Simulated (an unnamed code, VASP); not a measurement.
## ZnCdH4 in VASP and in the unnamed code

INCAR

```
ALGO = Normal ; EDIFF = 1E-6
EDIFFG = -0.04 ; ENCUT = 600
GGA = PE ; IBRION = 2
ISIF = 3 ; ISMEAR = 0
LASPH = True ; LCHARG = False
LREAL = False ; LWAVE = False
NELM = 100 ; NSW = 90
PREC = Accurate ; SIGMA = 0.1
```

KPOINTS

```
k-points
0
Gamma
  4 4 4
```

POSCAR

```
ZnCdH4
1.0
    3.9852002200      0.0000000000      0.0000000000
    0.0000000000      3.9852002200      0.0000000000
    0.0000000000      0.0000000000      6.2664343500
Zn Cd H
1 1 4
Direct
    0.0000000000      0.0000000000      0.0000000000
    0.5000000000      0.5000000000      0.5000000000
    0.0000000000      0.0000000000      0.6788081900
    0.5000000000      0.0000000000      0.0000000000
    0.0000000000      0.5000000000      0.0000000000
    0.0000000000      0.0000000000      0.3211918100
```

Input for the unnamed code:

```yaml
crystal:
  lattice:
    - [3.98520022, 0.0, 0.0]
    - [0.0, 3.98520022, 0.0]
    - [0.0, 0.0, 6.26643435]
  atoms:
    - { symbol: Zn, position: [0.0, 0.0, 0.0] }
    - { symbol: Cd, position: [0.5, 0.5, 0.5] }
    - { symbol: H, position: [0.0, 0.0, 0.67880819] }
    - { symbol: H, position: [0.5, 0.0, 0.0] }
    - { symbol: H, position: [0.0, 0.5, 0.0] }
    - { symbol: H, position: [0.0, 0.0, 0.32119181] }
basis:
  ecutwfc: 420
kpoints:
  mp_grid: { grid: [4, 4, 4] }
hamiltonian:
  xc: pbe
scf:
  occupations: { method: gaussian, width: 0.1 }
  lower_state_search: "off"
output:
  forces: true
  stress: true
  eigenvalues: true
relax:
  adjacent_minimum: "off"
  f_tol: 0.04
  max_steps: 70
  cell: { stress_tol: 0.4 }
```

Alike in both runs: task relaxation of cell and atoms; functional PBE; k mesh 4 × 4 × 4; occupations gaussian, width 0.1 eV; no spin polarisation.

|  | VASP | unnamed code |
| --- | --- | --- |
| version | VASP 6.6.1 | unnamed code |
| potentials or method | VASP PAW PBE potentials, release 64 (Zn, Cd, H), cutoff 600 eV | scalar-relativistic, plane waves, PAW |
| valence electrons in the cell | 28 | 36 |

|  | VASP | unnamed code | unnamed code less VASP |
| --- | --- | --- | --- |
| gap on the k mesh at the Fermi level, each at its own relaxed structure (eV) | none | none | - |
| relaxed volume (Å³/atom) | 10.73 | 10.70 | -0.038 |
| relaxed cell length with the largest relative difference (Å) | 5.887 | 5.878 | -0.0088 |

A gap of «none» marks a metal or a gap that the smearing closes. VASP's potentials hold 28 valence electrons a cell and the unnamed code's 36, so a difference there can come from the potentials and not from the codes.

The k mesh is coarse, so the values compare programs but aren't converged. Noted on VASP's run: the volume moved by over 15 %.

Run times:

|  | VASP | unnamed code |
| --- | --- | --- |
| wall time | not given | 20 s |
| run on | 1 core | 1 thread |
| processor | Intel Xeon Platinum 8488C (Sapphire Rapids) | Intel Xeon Platinum 8488C (Sapphire Rapids) |
| launch command | `mpirun -np 1 vasp_std > vasp.out` | `dft run input.yaml --threads 1 --pin off --max-ram 2048MiB --backend cpu --events-out ev --progress --plain --runs-dir out` |

Each run was timed once on a host shared with other jobs, which can slow it. The unnamed code's time covers its whole relaxation, of 9 steps. The unnamed code was a development build. These times show the scale of the cost.
